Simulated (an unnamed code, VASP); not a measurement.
**Ti2Co in VASP and in the unnamed code**

INCAR

```
SYSTEM = Ti2Co
PREC     = Accurate       ! precision mode
ENCUT    = 520            ! plane-wave cutoff, eV
EDIFF    = 1E-6           ! SCF threshold, eV
ISMEAR   = 0              ! smearing method
SIGMA    = 0.1            ! smearing width, eV
LREAL    = .FALSE.        ! projectors in reciprocal space
LASPH    = .TRUE.         ! aspherical terms in the spheres
NELM     = 150            ! most SCF steps
ALGO     = Fast           ! electronic algorithm
ISIF     = 2              ! what is computed and relaxed
LWAVE    = .FALSE.        ! write WAVECAR
LCHARG   = .FALSE.        ! write CHGCAR
ISPIN    = 2              ! spin polarisation
MAGMOM   = 0 0 0 0 3 3    ! initial moments
LORBIT   = 11             ! projections on sites
LMAXMIX  = 4              ! l up to which the mixer works
GGA      = PS             ! functional
NBANDS   = 46             ! bands
```

KPOINTS

```
regular mesh
0
G
  10 10 10
  0 0 0
```

File POSCAR:

```
Ti2Co
1.0
    0.0000000000      3.4092813939      3.4092813939
    3.4092813939      0.0000000000      3.4092813939
    3.4092813939      3.4092813939      0.0000000000
Ti Co
4 2
Direct
    0.1250000000      0.1250000000      0.1250000000
    0.6250000000      0.1250000000      0.1250000000
    0.1250000000      0.1250000000      0.6250000000
    0.1250000000      0.6250000000      0.1250000000
    0.5000000000      0.5000000000      0.5000000000
    0.7500000000      0.7500000000      0.7500000000
```

Input for the unnamed code:

```yaml
crystal:
  lattice:
    - [0.0, 3.4092813939, 3.4092813939]
    - [3.4092813939, 0.0, 3.4092813939]
    - [3.4092813939, 3.4092813939, 0.0]
  atoms:
    - { symbol: Ti, position: [0.125, 0.125, 0.125] }
    - { symbol: Ti, position: [0.625, 0.125, 0.125] }
    - { symbol: Ti, position: [0.125, 0.125, 0.625] }
    - { symbol: Ti, position: [0.125, 0.625, 0.125] }
    - { symbol: Co, position: [0.5, 0.5, 0.5], spin: 3.0 }
    - { symbol: Co, position: [0.75, 0.75, 0.75], spin: 3.0 }
basis:
  ecutwfc: 420
kpoints:
  mp_grid: { grid: [10, 10, 10] }
hamiltonian:
  xc: pbesol
scf:
  occupations: { method: gaussian, width: 0.1 }
  lower_state_search: "off"
output:
  forces: true
  stress: true
  eigenvalues: true
  populations: true
magnetization:
  spin_polarized: true
```

Alike in both runs: task single point; functional PBEsol; k mesh 10 × 10 × 10; occupations gaussian, width 0.1 eV; collinear spin.

```csv
,VASP,unnamed code
version,VASP 6.6.1,unnamed code
potentials or method,"VASP PAW PBE potentials, release 64 (Ti_sv, Co)","scalar-relativistic, plane waves, PAW"
plane-wave cutoff (eV),520,420
valence electrons in the cell,66,82
```

|  | VASP | unnamed code | unnamed code less VASP |
| --- | --- | --- | --- |
| gap on the k mesh at the Fermi level (eV) | none | none | - |
| pressure (GPa) | 9.3 | 9.3 | +0.09 |
| net moment per atom (μB) | 0.23 | 0.23 | +0.003 |
| size of the moment on the site where the two differ most (μB) | 0.67 | 0.70 | +0.028 |

VASP's potentials were made for PBE, not for PBEsol. Site moments also hang on the region over which each program counts them. A gap of «none» marks a metal or a gap that the smearing closes. VASP's potentials hold 66 valence electrons a cell and the unnamed code's 82, so a difference there can come from the potentials and not from the codes.

Time and hardware:

|  | VASP | unnamed code |
| --- | --- | --- |
| wall time | not given | 63 s |
| run on | 1 core | 1 thread |
| processor | Intel Xeon 6975P-C (Granite Rapids) | Arm Neoverse V1 |
| launch command | `mpirun -np 1 vasp_std > vasp.out` | `dft run input.yaml --threads 1 --pin off --max-ram 2560MiB --backend cpu --events-out ev --progress --plain --runs-dir out` |

Each time is that of a single run on a host shared with other jobs, which can slow it. A run may also have computed things that aren't shown. The unnamed code was a development build. These times show the scale of the cost.
